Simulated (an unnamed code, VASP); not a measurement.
One calculation of PtPb, two programs

```
Pt Pb
1.0
     4.23579    0.00000    0.00000
    -2.11789    3.66830    0.00000
     0.00000    0.00000    5.43775
Pt Pb
2 2
Direct
  0.33333 0.66667 0.25000
  0.66667 0.33333 0.75000
  0.00000 0.00000 0.00000
  0.00000 0.00000 0.50000
```

Change from the starting cell: volume scaled by 0.99.

Alike in both runs: task single point; functional LDA; k mesh 10 × 10 × 7; occupations fermi-dirac, width 0.05 eV; no spin polarisation.

|  | VASP | unnamed code |
| --- | --- | --- |
| version | VASP 6.6.1 | unnamed code |
| potentials or method | VASP PAW LDA potentials, release 64 (Pt, Pb_d), cutoff 520 eV | all-electron LAPW, scalar-relativistic |

|  | VASP | unnamed code | unnamed code less VASP |
| --- | --- | --- | --- |
| pressure (GPa) | 8.3 | 7.9 | -0.35 |
| traceless stress, the component that is largest in VASP (GPa) | 17.99 | 18.02 | +0.030 |

LDA's correlation is that of Perdew and Zunger in VASP and of Perdew and Wang (1992) in the unnamed code. The unnamed code ran all-electron here, and VASP with PAW potentials.

Neither program's run includes spin-orbit coupling.

How long it took:

- unnamed code: 209 s of wall time on 1 thread of an Arm Neoverse V1, started by `dft run input.yaml --threads 1 --pin off --max-ram 4096MiB --backend cpu --events-out ev --progress --plain --runs-dir out`.

Each run was timed once on a host shared with other jobs, which can slow it. A time includes anything else that the run computed. The unnamed code was a development build. These times show the scale of the cost.
